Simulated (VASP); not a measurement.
# Co (Fd-3m) in VASP: a series of runs

Runs on Co. Level: LDA. Tasks: single point, relaxation of cell and atoms.

All numbers are computed with VASP 6.6.1; they aren't measurements. Logs are shortened: lines on timing, memory, paths and dates and some standing lists are left out, and cuts for length are marked.

## Step 1: The cell of the first run

The structure is cubic, space group Fd-3m (No. 227). The conventional cell has a = 4.662 Å, b = 4.662 Å, c = 4.662 Å, α = 90.00°, β = 90.00°, γ = 90.00°. Within 2.7 Å of Co (site symmetry -43m) lie 4 Co at 2.02 Å.

## Step 2: Single point, LDA (volume scaled by 0.92)

INCAR reads:

```
SYSTEM = Co
  PREC = Accurate
  ENCUT = 600
  EDIFF = 1E-6
  ISMEAR = -1
  SIGMA = 0.1
  LREAL = .False.
  LASPH = .True.
  NELM = 120
  ALGO = Normal
  ISIF = 2
  LWAVE = .False.
  LCHARG = .False.
  NBANDS = 24
  GGA_COMPAT = .False.
```

KPOINTS reads:

```
regular mesh
0
Gamma
  13 13 13
  0 0 0
```

POSCAR reads:

```
Co
1.0
    0.0000000000      2.3312310714      2.3312310714
    2.3312310714      0.0000000000      2.3312310714
    2.3312310714      2.3312310714      0.0000000000
Co
2
Direct
    0.1250000000      0.1250000000      0.1250000000
    0.8750000000      0.8750000000      0.8750000000
```

Potentials or basis: VASP PAW LDA potentials, release 64 (Co_sv).

Command:

```sh
$ cat potpaw_LDA.64/Co_sv/POTCAR > POTCAR
$ mpirun -np 1 vasp_std > vasp.out
```

OUTCAR:

```text
SYSTEM = Co
   PREC = Accurate
   ENCUT = 600
   EDIFF = 1E-6
   ISMEAR = -1
   LREAL = .False.
   LASPH = .True.
   NELM = 120
   ISIF = 2

 ion  position               nearest neighbor table
   1  0.125  0.125  0.125-   2 2.02   2 2.02   2 2.02   2 2.02
   2  0.875  0.875  0.875-   1 2.02   1 2.02   1 2.02   1 2.02

  LATTYP: Found a face centered cubic cell.
 ALAT       =     4.6624621428

  Lattice vectors:

 A1 = (   0.0000000000,   2.3312310714,   2.3312310714)
 A2 = (   2.3312310714,   0.0000000000,   2.3312310714)
 A3 = (   2.3312310714,   2.3312310714,   0.0000000000)

Analysis of symmetry for initial positions (statically):
=====================================================================
 Subroutine PRICEL returns:
 Original cell was already a primitive cell.

 Routine SETGRP: Setting up the symmetry group for a
 face centered cubic supercell.

 Subroutine GETGRP returns: Found 48 space group operations
 (whereof 12 operations were pure point group operations)
 out of a pool of 48 trial point group operations.

The static configuration has the point symmetry D_3d.
 The point group associated with its full space group is O_h .

Analysis of symmetry for dynamics (positions and initial velocities):
=====================================================================
 Subroutine PRICEL returns:
 Original cell was already a primitive cell.

 Routine SETGRP: Setting up the symmetry group for a
 face centered cubic supercell.

 Subroutine GETGRP returns: Found 48 space group operations
 (whereof 12 operations were pure point group operations)
 out of a pool of 48 trial point group operations.

The dynamic configuration has the point symmetry D_3d.
 The point group associated with its full space group is O_h .

 Subroutine INISYM returns: Found 48 space group operations
 (whereof 12 operations are pure point group operations),
 and found     1 'primitive' translations

----------------------------------------------------------------------------------------

                                     Primitive cell

  volume of cell :      25.3388

  direct lattice vectors                    reciprocal lattice vectors
[... 73 lines left out ...]
   dimension x,y,z NGXF=    56 NGYF=   56 NGZF=   56
   ions per type =               2
   NGX,Y,Z   is equivalent  to a cutoff of  14.12, 14.12, 14.12 a.u.
   NGXF,Y,Z  is equivalent  to a cutoff of  28.24, 28.24, 28.24 a.u.
 SYSTEM =  Co
   PREC   = accura    normal or accurate (medium, high low for compatibility)
   ISTART =      0    job   : 0-new  1-cont  2-samecut
   ICHARG =      2    charge: 1-file 2-atom 10-const
   ISPIN  =      1    spin polarized calculation?
   LNONCOLLINEAR =      F non collinear calculations
   LSORBIT =      F    spin-orbit coupling
   LASPH  =      T    aspherical Exc in radial PAW
   ENCUT  =  600.0 eV  44.10 Ry    6.64 a.u.   6.58  6.58  6.58*2*pi/ulx,y,z
   NELM   =    120;   NELMIN=  2; NELMDL= -5     # of ELM steps
   EDIFF  = 0.1E-05   stopping-criterion for ELM
   LREAL  =      F    real-space projection
   EDIFFG = 0.1E-04   stopping-criterion for IOM
   NSW    =      0    number of steps for IOM
   IBRION =     -1    ionic relax: 0-MD 1-quasi-New 2-CG
   NFREE  =      0    steps in history (QN), initial steepest desc. (CG)
   ISIF   =      2    stress and relaxation
   ISYM   =      2    0-nonsym 1-usesym 2-fastsym
   POTIM  = 0.5000    time-step for ionic-motion
   TEBEG  =    0.0;   TEEND  =   0.0 temperature during run
   PSTRESS=    0.0 pullay stress
   NELECT =      34.0000    total number of electrons
   NUPDOWN=      -1.0000    fix difference up-down
   EMIN   =  10.00;   EMAX   =-10.00  energy-range for DOS
   EFERMI =   0.00;   METHOD = LEGACY
   ISMEAR =    -1;   SIGMA  =   0.10  broadening in eV -4-tet -1-fermi 0-gaus
   EFERMI_NEDOS =   21; number of points for ismear=-14 and -15
   IALGO  =     38    algorithm
   IMIX   =      4    mixing-type and parameters
     AMIX     =   0.40;   BMIX     =  1.00
     AMIX_MAG =   1.60;   BMIX_MAG =  1.00
  volume/ion in A,a.u.               =      12.67        85.50
  Fermi-wavevector in a.u.,A,eV,Ry     =   1.805673  3.412228 44.361192  3.260456
  Thomas-Fermi vector in A             =   2.865322
   LORBIT       =      0    0 simple, 1 ext, 2 COOP (PROOUT), +10 PAW based schemes
   GGA     = CA    functional components
   LHFCALC =     F    Hartree Fock is set to
   AEXX    =    0.0000 exact exchange contribution
   IVDW    =     0    specifies the selected vdW correction
   LEPSILON=     F    determine dielectric tensor
   LRPA    =     F    only Hartree local field effects (RPA)
 non-spin polarized calculation
  energy-cutoff  :      600.00
  volume of cell :       25.34
 maximum number of plane-waves:       877
   NGX = 13   NGY = 13   NGZ = 13

 number of electron      33.9999976 magnetization

 Free energy of the ion-electron system (eV)
  ---------------------------------------------------
  ext. energy  EPLUGINS =         0.00000000
  ---------------------------------------------------
  free energy    TOTEN  =       -13.55888663 eV

  energy without entropy =      -13.44765697  energy(sigma->0) =      -13.50327180

 E-fermi :   9.4091     XC(G=0): -13.0225

 val. band max:        9.3999148540   @ k =  -0.3077   0.3077   0.0769
 cond. band min:       9.4149667569   @ k =  -0.3077   0.2308   0.0000
 fundamental gap:      0.0150519029
 Fermi energy:         9.4091336080

 k-point     1 :       0.0000    0.0000    0.0000
  band No.  band energies     occupation
      1     -85.2769      2.00000
      2     -84.8316      2.00000
      3     -49.2606      2.00000
      4     -49.2606      2.00000
      5     -49.2606      2.00000
      6     -48.6128      2.00000
[... 637 lines left out ...]
     23      21.7416      0.00000
     24      27.0247      0.00000

 [... further k-points ...]
[... 5 lines left out ...]
  --------------------------------------------------------------------------------------
  -------------------------------------------------------------------------------------
  Total        2.1303936      2.1303936      2.1303936     -0.0000000      0.0000000      0.0000000
  in kB      134.7052357    134.7052357    134.7052357     -0.0000000      0.0000000      0.0000000
  external PRESSURE =     134.7052357 kB  Pullay stress =       0.0000000 kB

 VOLUME and BASIS-vectors are now :
 -----------------------------------------------------------------------------
  energy-cutoff  :      600.00
  volume of cell :       25.34
      direct lattice vectors                 reciprocal lattice vectors
     0.000000000  2.331231071  2.331231071    -0.214478953  0.214478953  0.214478953
     2.331231071  0.000000000  2.331231071     0.214478953 -0.214478953  0.214478953
     2.331231071  2.331231071  0.000000000     0.214478953  0.214478953 -0.214478953

 POSITION                                       TOTAL-FORCE (eV/Angst)
 -----------------------------------------------------------------------------------
      0.58281      0.58281      0.58281         0.000000      0.000000      0.000000
      4.07965      4.07965      4.07965        -0.000000     -0.000000     -0.000000
 -----------------------------------------------------------------------------------
    total drift:                                0.000000      0.000000     -0.000000

  FREE ENERGIE OF THE ION-ELECTRON SYSTEM (eV)
  ---------------------------------------------------
  free  energy   TOTEN  =       -13.5588866335 eV

  energy  without entropy=      -13.4476569657  energy(sigma->0) =      -13.50327180
```

OSZICAR:

```text
N       E                     dE             d eps       ncg     rms          rms(c)
DAV:   1     0.651945473909E+03    0.65195E+03   -0.21846E+04  5328   0.503E+03
DAV:   2     0.367192823860E+02   -0.61523E+03   -0.59166E+03  6024   0.112E+03
DAV:   3    -0.143168599501E+02   -0.51036E+02   -0.50384E+02  5264   0.290E+02
DAV:   4    -0.152528206032E+02   -0.93596E+00   -0.93511E+00  5480   0.404E+01
DAV:   5    -0.153322734649E+02   -0.79453E-01   -0.79453E-01  5856   0.178E+01    0.146E+01
DAV:   6    -0.143508262272E+02    0.98145E+00   -0.16049E+01  5776   0.105E+02    0.102E+01
DAV:   7    -0.135743895933E+02    0.77644E+00   -0.34358E+00  5160   0.510E+01    0.154E+00
DAV:   8    -0.135631747029E+02    0.11215E-01   -0.58746E-02  5704   0.350E+00    0.705E-01
DAV:   9    -0.135589728533E+02    0.42018E-02   -0.48957E-03  6632   0.162E+00    0.976E-02
DAV:  10    -0.135588882228E+02    0.84630E-04   -0.28329E-04  5384   0.259E-01    0.290E-02
DAV:  11    -0.135588866381E+02    0.15847E-05   -0.38014E-05  5712   0.182E-01    0.523E-03
DAV:  12    -0.135588866335E+02    0.45902E-08   -0.12386E-06  2904   0.350E-02
   1 F= -.13558887E+02 E0= -.13503272E+02  d E =-.111230E+00
```

It took 45 s on 1 thread of AMD EPYC 9R45 (Zen 5), shared host; peak memory 0.14 GiB.

Results:

- Free energy: -13.5589 eV
- Pressure: 13.5 GPa
- Band gap on the k mesh: zero (band 17 reaches 9.99 eV, above the bottom of band 18 at 8.93 eV)

Levels at points of the mesh, in eV from the Fermi level:
```
           k point  band 15  band 16  band 17  band 18  band 19  band 20
(0.00, 0.00, 0.00)    -1.32    -1.32    -1.32     0.41     0.41    14.87
```

Caveat: the cell differs from its parent crystal (volume scaled by 0.92); the run has no spin polarisation. Spin polarisation is off, so any magnetic state and its effect on volume and gap are missing.

## Step 3: Single point, LDA (volume scaled by 0.88)

INCAR reads:

```
PREC = Accurate
ENCUT = 600
EDIFF = 1E-6
ISMEAR = -1
SIGMA = 0.1
LREAL = F
LASPH = T
NELM = 120
ALGO = Normal
ISIF = 2
LWAVE = F
LCHARG = T
GGA = CA
LELF = T
LVHAR = T
NBANDS = 24
GGA_COMPAT = F
```

KPOINTS reads:

```
Automatic mesh
0
Gamma
  13 13 13
```

POSCAR reads:

```
Co
1.0
    0.0000000000      2.2969432808      2.2969432808
    2.2969432808      0.0000000000      2.2969432808
    2.2969432808      2.2969432808      0.0000000000
Co
2
Direct
    0.1250000000      0.1250000000      0.1250000000
    0.8750000000      0.8750000000      0.8750000000
```

Potentials or basis: VASP PAW LDA potentials, release 64 (Co_sv).

Command:

```sh
$ cat potpaw_LDA.64/Co_sv/POTCAR > POTCAR
$ mpirun -np 1 vasp_std > vasp.out
```

OUTCAR:

```text
PREC = Accurate
   ENCUT = 600
   EDIFF = 1E-6
   ISMEAR = -1
   LREAL = F
   LASPH = T
   NELM = 120
   ISIF = 2
   GGA = CA

 ion  position               nearest neighbor table
   1  0.125  0.125  0.125-   2 1.99   2 1.99   2 1.99   2 1.99
   2  0.875  0.875  0.875-   1 1.99   1 1.99   1 1.99   1 1.99

  LATTYP: Found a face centered cubic cell.
 ALAT       =     4.5938865616

  Lattice vectors:

[... 188 lines left out ...]
  band No.  band energies     occupation
      1     -84.7347      2.00000
      2     -84.2144      2.00000
      3     -48.7309      2.00000
      4     -48.7309      2.00000
      5     -48.7309      2.00000
      6     -48.0002      2.00000
[... 637 lines left out ...]
     23      22.7133      0.00000
     24      28.1798      0.00000

 [... further k-points ...]
[... 5 lines left out ...]
  --------------------------------------------------------------------------------------
  -------------------------------------------------------------------------------------
  Total        3.7706078      3.7706078      3.7706078     -0.0000000      0.0000000     -0.0000000
  in kB      249.2534218    249.2534218    249.2534218     -0.0000000      0.0000000     -0.0000000
  external PRESSURE =     249.2534218 kB  Pullay stress =       0.0000000 kB

 VOLUME and BASIS-vectors are now :
 -----------------------------------------------------------------------------
  energy-cutoff  :      600.00
  volume of cell :       24.24
      direct lattice vectors                 reciprocal lattice vectors
     0.000000000  2.296943281  2.296943281    -0.217680604  0.217680604  0.217680604
     2.296943281  0.000000000  2.296943281     0.217680604 -0.217680604  0.217680604
     2.296943281  2.296943281  0.000000000     0.217680604  0.217680604 -0.217680604

 POSITION                                       TOTAL-FORCE (eV/Angst)
 -----------------------------------------------------------------------------------
      0.57424      0.57424      0.57424         0.000000      0.000000      0.000000
      4.01965      4.01965      4.01965        -0.000000     -0.000000     -0.000000
 -----------------------------------------------------------------------------------
    total drift:                                0.000000      0.000000     -0.000000

  FREE ENERGIE OF THE ION-ELECTRON SYSTEM (eV)
  ---------------------------------------------------
  free  energy   TOTEN  =       -13.4060297407 eV

  energy  without entropy=      -13.3022008486  energy(sigma->0) =      -13.35411529
```

Run time: 1.8 min. Hardware: 1 thread of AMD EPYC 7R43 (Zen 3), shared host; peak memory 0.13 GiB.

Results:

| Item | Value |
| --- | --- |
| Free energy | -13.4060 eV |
| Pressure | 24.9 GPa |
| Band gap on the k mesh | zero (band 17 reaches 10.71 eV, above the bottom of band 18 at 9.58 eV) |

Levels at points of the mesh, in eV from the Fermi level:
```
           k point  band 13  band 14  band 15  band 16  band 17  band 18  band 19  band 20  band 21  band 22
(0.00, 0.00, 0.00)    -3.69    -3.69    -1.40    -1.40    -1.40     0.44     0.44    15.32    15.32    15.32
```

Caveat: the cell differs from its parent crystal (volume scaled by 0.88); the run has no spin polarisation.

## Step 4: Single point, LDA (volume scaled by 0.96)

INCAR reads:

```
ALGO     = Normal         # electronic algorithm
EDIFF    = 1E-6           # SCF threshold, eV
ENCUT    = 600            # plane-wave cutoff, eV
GGA      = CA             # functional
GGA_COMPAT= False        
ISIF     = 2              # what is computed and relaxed
ISMEAR   = -1             # smearing method
LASPH    = True           # aspherical terms in the spheres
LCHARG   = False          # write CHGCAR
LREAL    = False          # projectors in reciprocal space
LWAVE    = False          # write WAVECAR
NBANDS   = 24             # bands
NELM     = 120            # most SCF steps
PREC     = Accurate       # precision mode
SIGMA    = 0.1            # smearing width, eV
```

KPOINTS reads:

```
k-points
0
Gamma
  13 13 13
```

POSCAR reads:

```
Co
1.0
    0.0000000000      2.3645388725      2.3645388725
    2.3645388725      0.0000000000      2.3645388725
    2.3645388725      2.3645388725      0.0000000000
Co
2
Direct
    0.1250000000      0.1250000000      0.1250000000
    0.8750000000      0.8750000000      0.8750000000
```

Command:

```sh
$ cat potpaw_LDA.64/Co_sv/POTCAR > POTCAR
$ mpirun -np 1 vasp_std > vasp.out
```

It took 2.2 min on 1 thread of AMD EPYC 7R43 (Zen 3), shared host; peak memory 0.13 GiB.

The run converged. Its results:

```yaml
Free_energy: -13.6402 eV
Pressure: 4.4 GPa
Band_gap_on_the_k_mesh: zero (band 17 reaches 9.32 eV, above the bottom of band 18 at 8.33 eV)
```

Levels at points of the mesh, in eV from the Fermi level:
| k point | band 14 | band 15 | band 16 | band 17 | band 18 | band 19 | band 20 | band 21 |
| --- | --- | --- | --- | --- | --- | --- | --- | --- |
| (0.00, 0.00, 0.00) | -3.32 | -1.25 | -1.25 | -1.25 | 0.38 | 0.38 | 14.44 | 14.44 |

Caveat: the cell differs from its parent crystal (volume scaled by 0.96); the run has no spin polarisation.

## Step 5: Relaxation of cell and atoms, LDA

This run uses another cell than the first one, of 14.95 Å³/atom, 1.180 times its volume.

INCAR reads:

```
SYSTEM = Co
ALGO     = Normal         ! electronic algorithm
EDIFF    = 1E-7           ! SCF threshold, eV
EDIFFG   = -0.01          ! ionic threshold
ENCUT    = 600            ! plane-wave cutoff, eV
GGA      = CA             ! functional
GGA_COMPAT= .FALSE.      
IBRION   = 2              ! ionic algorithm
ISIF     = 3              ! what is computed and relaxed
ISMEAR   = -1             ! smearing method
LASPH    = .TRUE.         ! aspherical terms in the spheres
LCHARG   = .FALSE.        ! write CHGCAR
LREAL    = .FALSE.        ! projectors in reciprocal space
LWAVE    = .FALSE.        ! write WAVECAR
NELM     = 120            ! most SCF steps
NELMIN   = 4            
NSW      = 80             ! ionic steps
PREC     = Accurate       ! precision mode
SIGMA    = 0.1            ! smearing width, eV
```

KPOINTS reads:

```
k-points
0
G
  11 11 11
  0 0 0
```

POSCAR reads:

```
Co
1.0
    0.0000000000      2.4634331982      2.4634331982
    2.4634331982      0.0000000000      2.4634331982
    2.4634331982      2.4634331982      0.0000000000
Co
2
Direct
    0.1250000000      0.1250000000      0.1250000000
    0.8750000000      0.8750000000      0.8750000000
```

Command:

```sh
$ cat potpaw_LDA.64/Co_sv/POTCAR > POTCAR
$ mpirun -np 1 vasp_std > vasp.out
```

Wall time 2.5 min (1 thread of Intel Xeon Platinum 8259CL at 2.50GHz (Skylake/Cascade Lake), shared host); peak memory 0.16 GiB.

Results (log left out):

| Property | Result |
| --- | --- |
| Free energy | -13.7001 eV |
| Relaxed volume | 13.63 Å³/atom |
| Relaxed cell | a = 3.378 Å, b = 3.378 Å, c = 3.378 Å, α = 60.00°, β = 60.00°, γ = 60.00° |
| Space group after relaxing (to 0.05 Å) | Fd-3m (No. 227) |
| Energy gained by relaxing | 61.2 meV/atom |
| Ionic steps | 4 |
| Pressure after relaxing | 0.0 GPa |
| Band gap on the k mesh | zero (band 17 reaches 8.86 eV, above the bottom of band 18 at 8.08 eV) |

The path:
```
step  energy change (eV)  largest force (eV/Å)  pressure (GPa)  volume (Å³)
   1              0.0000                0.0000          -13.74        29.90
   2              0.0402                0.0000           22.23        24.69
   3             -0.1224                0.0000           -0.41        27.31
   4             -0.1225                0.0000            0.02        27.25
```

Final structure:
```
Co
1.0
     0.00000    2.38845    2.38845
     2.38845    0.00000    2.38845
     2.38845    2.38845    0.00000
Co
2
Cartesian
  0.5971 0.5971 0.5971
  4.1798 4.1798 4.1798
```

Levels at points of the mesh, in eV from the Fermi level:
```csv
k point,band 13,band 14,band 15,band 16,band 17,band 18,band 19,band 20,band 21
"(0.00, 0.00, 0.00)",-3.21,-3.21,-1.20,-1.20,-1.20,0.36,0.36,14.13,14.13
```

Caveat: the run has no spin polarisation. Spin polarisation is off, so any magnetic state and its effect on volume and gap are missing.

## Step 6: Single point, LDA (volume scaled by 1.04)

INCAR reads:

```
SYSTEM = Co
ALGO = Normal ; EDIFF = 1E-6
ENCUT = 600 ; GGA = CA
GGA_COMPAT = .False. ; ISIF = 2
ISMEAR = -1 ; LASPH = .True.
LCHARG = .False. ; LREAL = .False.
LWAVE = .False. ; NBANDS = 24
NELM = 120 ; PREC = Accurate
SIGMA = 0.1
```

KPOINTS reads:

```
k-points
0
Gamma
  13 13 13
  0 0 0
```

POSCAR reads:

```
Co
1.0
    0.0000000000      2.4284760618      2.4284760618
    2.4284760618      0.0000000000      2.4284760618
    2.4284760618      2.4284760618      0.0000000000
Co
2
Direct
    0.1250000000      0.1250000000      0.1250000000
    0.8750000000      0.8750000000      0.8750000000
```

Potentials or basis: VASP PAW LDA potentials, release 64 (Co_sv).

Command:

```sh
$ cat potpaw_LDA.64/Co_sv/POTCAR > POTCAR
$ mpirun -np 1 vasp_std > vasp.out
```

Wall time 44 s (1 thread of Intel Xeon Platinum 8488C (Sapphire Rapids), shared host); peak memory 0.16 GiB.

Results (log left out):

| Property | Result |
| --- | --- |
| Free energy | -13.6444 eV |
| Pressure | -8.5 GPa |
| Band gap on the k mesh | zero (band 17 reaches 8.16 eV, above the bottom of band 18 at 7.28 eV) |

Levels at points of the mesh, in eV from the Fermi level:
```tsv
k point	band 15	band 16	band 17	band 18	band 19	band 20
(0.00, 0.00, 0.00)	-1.12	-1.12	-1.12	0.33	0.33	13.63
```

Caveat: the cell differs from its parent crystal (volume scaled by 1.04); the run has no spin polarisation. Spin polarisation is off, so any magnetic state and its effect on volume and gap are missing.

## Step 7: Overview

| task | cell | k mesh | gap on the mesh (eV) | pressure (GPa) |
| --- | --- | --- | --- | --- |
| single point | a = 3.297 Å, angles 60.0°, 2 atoms | 13 × 13 × 13 | none | 13.5 |
| single point | a = 3.248 Å, angles 60.0°, 2 atoms | 13 × 13 × 13 | none | 24.9 |
| single point | a = 3.344 Å, angles 60.0°, 2 atoms | 13 × 13 × 13 | none | 4.4 |
| relaxation of cell and atoms | relaxed from a = 3.484 Å, angles 60.0°, 2 atoms | 11 × 11 × 11 | none | 0.0 |
| single point | a = 3.434 Å, angles 60.0°, 2 atoms | 13 × 13 × 13 | none | -8.5 |

Alike in all rows: level LDA; potentials or basis VASP PAW LDA potentials, release 64 (Co_sv); no spin polarisation; cutoff (eV) 600; smearing fermi-dirac 0.1 eV.

Caveats: the run has no spin polarisation.

Absolute energies hang on the potentials; compare differences alone.
